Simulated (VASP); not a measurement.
# Sn3Ru (R-3m) in VASP: relaxation of cell and atoms with PBE

Aim: the relaxation of cell and atoms of Sn3Ru with PBE.

Program: VASP 6.6.1. These are calculated values, not measurements. Logs are shortened: lines on timing, memory, paths and dates and some standing lists are left out, and cuts for length are marked.

**1. The cell of the first run**

The structure is trigonal, space group R-3m (No. 166). The conventional cell has a = 6.760 Å, b = 6.760 Å, c = 6.718 Å, α = 90.00°, β = 90.00°, γ = 120.00°. Sn (site symmetry 2/m) has 8 Sn at 2.97 to 3.38 Å and 4 Ru at 2.97 to 3.38 Å within 3.9 Å. Ru (site symmetry -3m) has 12 Sn at 2.97 to 3.38 Å within 3.9 Å.

**2. Relaxation of cell and atoms, PBE**

File INCAR:

```
ALGO = Fast ; EDIFF = 1E-6
EDIFFG = -0.01 ; ENCUT = 600
GGA = PE ; IBRION = 2
ISIF = 3 ; ISMEAR = 0
LASPH = T ; LCHARG = F
LREAL = F ; LWAVE = F
NELM = 80 ; NSW = 100
PREC = Accurate ; SIGMA = 0.1
```

File KPOINTS:

```
k-points
0
Gamma
  12 12 12
```

File POSCAR:

```
Sn3Ru
1.0
    3.3800135207      1.9514517160      2.2393735886
   -3.3800135207      1.9514517160      2.2393735886
    0.0000000000     -3.9029034321      2.2393735886
Sn Ru
3 1
Direct
    0.5000000000      0.0000000000      0.0000000000
    0.0000000000      0.5000000000      0.0000000000
    0.0000000000      0.0000000000      0.5000000000
    0.5000000000      0.5000000000      0.5000000000
```

Potentials or basis: VASP PAW PBE potentials, release 64 (Sn_d, Ru_pv).

Launch:

```
> cat potpaw_PBE.64/Sn_d/POTCAR potpaw_PBE.64/Ru_pv/POTCAR > POTCAR
> mpirun -np 1 vasp_std > vasp.out
```

OUTCAR:

```text
EDIFF = 1E-6
   EDIFFG = -0.01
   ENCUT = 600
   GGA = PE
   IBRION = 2
   ISIF = 3
   ISMEAR = 0
   LASPH = T
   LREAL = F
   NELM = 80
   NSW = 100
   PREC = Accurate

 ion  position               nearest neighbor table
   1  0.500  0.000  0.000-   2 2.97   2 2.97   4 2.97   4 2.97   3 2.97   3 2.97   3 3.38   3 3.38
                             4 3.38   4 3.38   2 3.38   2 3.38
   2  0.000  0.500  0.000-   1 2.97   1 2.97   4 2.97   3 2.97   4 2.97   3 2.97   3 3.38   4 3.38
                             4 3.38   3 3.38   1 3.38   1 3.38
   3  0.000  0.000  0.500-   4 2.97   4 2.97   1 2.97   2 2.97   1 2.97   2 2.97   1 3.38   1 3.38
                             2 3.38   2 3.38   4 3.38   4 3.38
   4  0.500  0.500  0.500-   3 2.97   3 2.97   1 2.97   1 2.97   2 2.97   2 2.97   1 3.38   2 3.38
                             2 3.38   1 3.38   3 3.38   3 3.38

  LATTYP: Found a trigonal (rhomboedric) cell.
 ALAT       =     4.4997165766
 COS(alpha) =    -0.1284869761

  Lattice vectors:

 A1 = (   3.3800135207,   1.9514517160,   2.2393735886)
 A2 = (  -3.3800135207,   1.9514517160,   2.2393735886)
 A3 = (   0.0000000000,  -3.9029034321,   2.2393735886)

Analysis of symmetry for initial positions (statically):
=====================================================================
 Subroutine PRICEL returns:
 Original cell was already a primitive cell.

 Routine SETGRP: Setting up the symmetry group for a
 trigonal (rhombohedral) supercell.

 Subroutine GETGRP returns: Found 12 space group operations
 (whereof 12 operations were pure point group operations)
 out of a pool of 12 trial point group operations.

The static configuration has the point symmetry D_3d.

Analysis of symmetry for dynamics (positions and initial velocities):
=====================================================================
 Subroutine PRICEL returns:
 Original cell was already a primitive cell.

 Routine SETGRP: Setting up the symmetry group for a
 trigonal (rhombohedral) supercell.

 Subroutine GETGRP returns: Found 12 space group operations
 (whereof 12 operations were pure point group operations)
 out of a pool of 12 trial point group operations.

The dynamic configuration has the point symmetry D_3d.

 Subroutine INISYM returns: Found 12 space group operations
 (whereof 12 operations are pure point group operations),
 and found     1 'primitive' translations

----------------------------------------------------------------------------------------

                                     Primitive cell

  volume of cell :      88.6246

  direct lattice vectors                    reciprocal lattice vectors
     3.380013521  1.951451716  2.239373589     0.147928402  0.085406503  0.148851150
    -3.380013521  1.951451716  2.239373589    -0.147928402  0.085406503  0.148851150
     0.000000000 -3.902903432  2.239373589     0.000000000 -0.170813006  0.148851150

  length of vectors
     4.499716577  4.499716577  4.499716577     0.226569521  0.226569521  0.226569521

  position of ions in fractional coordinates (direct lattice)
     0.500000000  0.000000000  0.000000000
     0.000000000  0.500000000  0.000000000
     0.000000000  0.000000000  0.500000000
     0.500000000  0.500000000  0.500000000

  ion indices of the primitive-cell ions
   primitive index   ion index
                 1           1
                 2           2
                 3           3
                 4           4

----------------------------------------------------------------------------------------

 KPOINTS: k-points

Automatic generation of k-mesh.
 Grid dimensions read from file:
 generate k-points for:   12   12   12

 Generating k-lattice:

  Cartesian coordinates                     Fractional coordinates (reciprocal lattice)
     0.012327367  0.007117209  0.012404262     0.083333333  0.000000000  0.000000000
    -0.012327367  0.007117209  0.012404262     0.000000000  0.083333333  0.000000000
     0.000000000 -0.014234417  0.012404262     0.000000000  0.000000000  0.083333333

  Length of vectors
     0.018880793  0.018880793  0.018880793

  Shift w.r.t. Gamma in fractional coordinates (k-lattice)
     0.000000000  0.000000000  0.000000000

 Subroutine IBZKPT returns following result:
 ===========================================

 Found    189 irreducible k-points:

 Following reciprocal coordinates:
            Coordinates               Weight
  0.000000  0.000000  0.000000      1.000000
  0.083333 -0.000000  0.000000      6.000000
  0.166667 -0.000000  0.000000      6.000000
  0.250000  0.000000 -0.000000      6.000000
  0.333333  0.000000 -0.000000      6.000000
  0.416667  0.000000 -0.000000      6.000000
[... 16 lines left out ...]
  0.500000  0.166667 -0.000000     12.000000
 -0.416667  0.166667  0.000000     12.000000
 [... further k-points ...]
   k-points           NKPTS =    189   k-points in BZ     NKDIM =    189   number of bands    NBANDS=     33
   number of dos      NEDOS =    301   number of ions     NIONS =      4
   total plane-waves  NPLWV =  46656
   dimension x,y,z NGX =    36 NGY =   36 NGZ =   36
   dimension x,y,z NGXF=    72 NGYF=   72 NGZF=   72
   ions per type =               3   1
   NGX,Y,Z   is equivalent  to a cutoff of  13.30, 13.30, 13.30 a.u.
   NGXF,Y,Z  is equivalent  to a cutoff of  26.60, 26.60, 26.60 a.u.
 SYSTEM =  unknown system
   PREC   = accura    normal or accurate (medium, high low for compatibility)
   ISTART =      0    job   : 0-new  1-cont  2-samecut
   ICHARG =      2    charge: 1-file 2-atom 10-const
   ISPIN  =      1    spin polarized calculation?
   LNONCOLLINEAR =      F non collinear calculations
   LSORBIT =      F    spin-orbit coupling
   LASPH  =      T    aspherical Exc in radial PAW
   ENCUT  =  600.0 eV  44.10 Ry    6.64 a.u.   8.99  8.99  8.99*2*pi/ulx,y,z
   NELM   =     80;   NELMIN=  2; NELMDL= -5     # of ELM steps
   EDIFF  = 0.1E-05   stopping-criterion for ELM
   LREAL  =      F    real-space projection
   EDIFFG = -.1E-01   stopping-criterion for IOM
   NSW    =    100    number of steps for IOM
   IBRION =      2    ionic relax: 0-MD 1-quasi-New 2-CG
   NFREE  =      1    steps in history (QN), initial steepest desc. (CG)
   ISIF   =      3    stress and relaxation
   ISYM   =      2    0-nonsym 1-usesym 2-fastsym
   POTIM  = 0.5000    time-step for ionic-motion
   TEBEG  =    0.0;   TEEND  =   0.0 temperature during run
   PSTRESS=    0.0 pullay stress
   NELECT =      56.0000    total number of electrons
   NUPDOWN=      -1.0000    fix difference up-down
   EMIN   =  10.00;   EMAX   =-10.00  energy-range for DOS
   EFERMI =   0.00;   METHOD = LEGACY
   ISMEAR =     0;   SIGMA  =   0.10  broadening in eV -4-tet -1-fermi 0-gaus
   EFERMI_NEDOS =   21; number of points for ismear=-14 and -15
   IALGO  =     68    algorithm
   IMIX   =      4    mixing-type and parameters
     AMIX     =   0.40;   BMIX     =  1.00
     AMIX_MAG =   1.60;   BMIX_MAG =  1.00
  volume/ion in A,a.u.               =      22.16       149.52
  Fermi-wavevector in a.u.,A,eV,Ry     =   1.404816  2.654718 26.851212  1.973508
  Thomas-Fermi vector in A             =   2.527340
   LORBIT       =      0    0 simple, 1 ext, 2 COOP (PROOUT), +10 PAW based schemes
   GGA     = PE    functional components
   LHFCALC =     F    Hartree Fock is set to
   AEXX    =    0.0000 exact exchange contribution
   IVDW    =     0    specifies the selected vdW correction
   LEPSILON=     F    determine dielectric tensor
   LRPA    =     F    only Hartree local field effects (RPA)
 conjugate gradient relaxation of ions
 non-spin polarized calculation
 RMM-DIIS sequential band-by-band and
 Gauss-broadening in eV      SIGMA  =   0.10
  energy-cutoff  :      600.00
  volume of cell :       88.62
 maximum number of plane-waves:      2990
   NGX = 17   NGY = 17   NGZ = 17

--------------------------------------- Ionic step        1  -------------------------------------------

 number of electron      55.9999980 magnetization

 Free energy of the ion-electron system (eV)
  ---------------------------------------------------
  ext. energy  EPLUGINS =         0.00000000
  ---------------------------------------------------
  free energy    TOTEN  =       -19.09009782 eV

  energy without entropy =      -19.07762771  energy(sigma->0) =      -19.08386276

------------------------ aborting loop because EDIFF is reached ----------------------------------------

  FORCE on cell =-STRESS in cart. coord.  units (eV):
  Direction    XX          YY          ZZ          XY          YZ          ZX
  --------------------------------------------------------------------------------------
  -------------------------------------------------------------------------------------
  Total        0.4645420      0.4645420     -0.5045522     -0.0000000      0.0000000      0.0000000
  in kB        8.3981088      8.3981088     -9.1214231     -0.0000000      0.0000000      0.0000000
  external PRESSURE =       2.5582648 kB  Pullay stress =       0.0000000 kB

 VOLUME and BASIS-vectors are now :
 -----------------------------------------------------------------------------
  energy-cutoff  :      600.00
  volume of cell :       88.62
      direct lattice vectors                 reciprocal lattice vectors
     3.380013521  1.951451716  2.239373589     0.147928402  0.085406503  0.148851150
    -3.380013521  1.951451716  2.239373589    -0.147928402  0.085406503  0.148851150
     0.000000000 -3.902903432  2.239373589     0.000000000 -0.170813006  0.148851150
[... 191 lines left out ...]
 POSITION                                       TOTAL-FORCE (eV/Angst)
 -----------------------------------------------------------------------------------
      1.73734      1.00306      1.07709        -0.000000     -0.000000     -0.000000
      1.73734      3.00917      3.23127         0.000000     -0.000000      0.000000
      0.00000     -2.00611      1.07709         0.000000      0.000000     -0.000000
      0.00000     -0.00000      3.23127        -0.000000     -0.000000     -0.000000
 -----------------------------------------------------------------------------------
    total drift:                               -0.000000      0.000000      0.000000

  FREE ENERGIE OF THE ION-ELECTRON SYSTEM (eV)
  ---------------------------------------------------
  free  energy   TOTEN  =       -19.1160450912 eV

  energy  without entropy=      -19.1032592314  energy(sigma->0) =      -19.10965216

--------------------------------------- Ionic step        7  -------------------------------------------

 number of electron      55.9999965 magnetization

 Free energy of the ion-electron system (eV)
  ---------------------------------------------------
  ext. energy  EPLUGINS =         0.00000000
  ---------------------------------------------------
  free energy    TOTEN  =       -19.11625933 eV

  energy without entropy =      -19.10362976  energy(sigma->0) =      -19.10994455

 E-fermi :   9.2077     XC(G=0): -11.2104

 val. band max:        9.1964805994   @ k =   0.5000   0.0000  -0.0000
 cond. band min:       9.2092269079   @ k =  -0.0833   0.0833   0.0000
 fundamental gap:      0.0127463085
 Fermi energy:         9.2076712589

 k-point     1 :       0.0000    0.0000    0.0000
  band No.  band energies     occupation
      1     -32.5696      2.00000
      2     -32.4681      2.00000
      3     -32.4681      2.00000
      4     -12.6115      2.00000
      5     -12.6115      2.00000
      6     -12.4786      2.00000
[... 853 lines left out ...]
     32      11.9708      0.00000
     33      12.8808      0.00000

 [... further k-points ...]

------------------------ aborting loop because EDIFF is reached ----------------------------------------

  FORCE on cell =-STRESS in cart. coord.  units (eV):
  Direction    XX          YY          ZZ          XY          YZ          ZX
  --------------------------------------------------------------------------------------
  -------------------------------------------------------------------------------------
  Total       -0.0098314     -0.0098314     -0.0364628      0.0000000      0.0000000      0.0000000
  in kB       -0.1751819     -0.1751819     -0.6497192      0.0000000      0.0000000      0.0000000
  external PRESSURE =      -0.3333610 kB  Pullay stress =       0.0000000 kB

 VOLUME and BASIS-vectors are now :
 -----------------------------------------------------------------------------
  energy-cutoff  :      600.00
  volume of cell :       89.92
      direct lattice vectors                 reciprocal lattice vectors
     3.476155375  2.006959241  2.148056348     0.143837069  0.083044370  0.155179045
    -3.476155375  2.006959241  2.148056348    -0.143837069  0.083044370  0.155179045
     0.000000000 -4.013918483  2.148056348     0.000000000 -0.166088741  0.155179045

 POSITION                                       TOTAL-FORCE (eV/Angst)
 -----------------------------------------------------------------------------------
      1.73808      1.00348      1.07403        -0.000000     -0.000000     -0.000000
     -1.73808      1.00348      1.07403         0.000000     -0.000000     -0.000000
      0.00000     -2.00696      1.07403        -0.000000      0.000000      0.000000
      0.00000     -0.00000      3.22208         0.000000      0.000000      0.000000
 -----------------------------------------------------------------------------------
    total drift:                               -0.000000      0.000000      0.000000

  FREE ENERGIE OF THE ION-ELECTRON SYSTEM (eV)
  ---------------------------------------------------
  free  energy   TOTEN  =       -19.1162593256 eV

  energy  without entropy=      -19.1036297647  energy(sigma->0) =      -19.10994455

 reached required accuracy - stopping structural energy minimisation
```

Run time: 20 min. Hardware: 1 thread of Intel Xeon 6975P-C (Granite Rapids), shared host; peak memory 0.65 GiB.

What came out:

- Free energy: -19.1163 eV
- Relaxed volume: 22.48 Å³/atom
- Relaxed cell: a = 4.553 Å, b = 4.553 Å, c = 4.553 Å, α = 99.56°, β = 99.56°, γ = 99.56°
- Space group after relaxing (to 0.1 Å): R-3m (No. 166)
- Energy gained by relaxing: 6.5 meV/atom
- Ionic steps: 7
- Pressure after relaxing: 0.0 GPa
- Band gap on the k mesh: zero (bands 28 and 29 overlap by 1.57 eV)

The path:
```
step  energy change (eV)  largest force (eV/Å)  pressure (GPa)  volume (Å³)
   1              0.0000                0.0000            0.26        88.62
   2             -0.0075                0.0000           -0.07        89.08
   3             -0.0190                0.0000           -0.63        90.08
   4             -0.0151                0.0000           -1.50        91.98
   5             -0.0218                0.0000           -0.92        90.70
   6             -0.0259                0.0000           -0.23        90.10
   7             -0.0262                0.0000           -0.03        89.92
```

Final structure:
```
CELL_PARAMETERS angstrom
3.47616 2.00696 2.14806
-3.47616 2.00696 2.14806
0.00000 -4.01392 2.14806
ATOMIC_POSITIONS crystal
Sn 0.50000 0.00000 0.00000
Sn 0.00000 0.50000 0.00000
Sn 0.00000 0.00000 0.50000
Ru 0.50000 0.50000 0.50000
```

Caveat: spin-orbit coupling is left out, which moves the levels of the heavy elements.
